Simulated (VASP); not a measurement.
LaN: single point with LDA

Crystal: LaN.

```
La N
1.0
     4.13622    0.00000    0.00000
    -2.06811    3.58207    0.00000
     0.00000    0.00000    5.92259
La N
2 2
Direct
  0.29731 0.65858 0.98849
  0.63714 0.30555 0.50707
  0.36420 0.68952 0.40297
  0.67941 0.33437 0.89849
```

* Program: VASP 6.6.1
* Task: single point
* Functional: LDA
* Potentials or basis: VASP PAW LDA potentials, release 64 (La, N)
* Cutoff: 520 eV
* k mesh: 6 × 6 × 4
* Occupations: gaussian, width 0.01 eV
* Spin: no spin polarisation

The pressure is -2.5 GPa and the largest force is 1.698 eV/Å. The band gap on the k mesh is 0.99 eV (least direct gap 1.41 eV).

Forces on the atoms (eV/Å):
```
La   1.156  0.295  0.847
La   0.407  0.995 -1.315
N   -0.615 -0.932  0.011
N   -0.948 -0.358  0.456
```

Stress tensor (GPa, compression positive):
```
-4.23  0.59  1.10
 0.59 -2.16  0.91
 1.10  0.91 -1.12
```

Levels at points of the mesh, in eV from the valence-band top:
```
           k point  band 13  band 14  band 15  band 16  band 17  band 18  band 19  band 20
(0.00, 0.00, 0.00)    -1.75    -1.55    -1.38    -0.42     0.99     2.64     2.82     3.01
(0.50, 0.00, 0.00)    -1.56    -0.91    -0.53    -0.22     1.77     2.12     2.94     3.03
(0.00, 0.50, 0.00)    -1.53    -0.83    -0.46    -0.34     1.73     2.16     2.89     3.06
(0.50, 0.50, 0.00)    -1.58    -0.92    -0.46    -0.29     1.60     2.55     2.90     3.03
(0.00, 0.00, 0.50)    -2.07    -1.95    -1.70    -1.58     2.07     2.28     3.12     3.21
(0.50, 0.00, 0.50)    -1.24    -1.17    -0.83    -0.64     1.77     2.78     3.17     3.25
(0.00, 0.50, 0.50)    -1.21    -1.10    -0.80    -0.75     1.97     2.50     3.15     3.34
(0.50, 0.50, 0.50)    -1.27    -1.09    -0.95    -0.77     2.27     2.66     3.16     3.30
```

It took 110 s on 1 thread of Intel(R) Xeon(R) 6975P-C (Granite Rapids), with other jobs on the host, peak memory 0.29 GiB.

Caveat: spin-orbit coupling is left out, which moves the levels of the heavy elements; forces of over 1 eV/Å act on the atoms, so gaps and moduli don't describe the material at rest. A k mesh can miss the band edges.
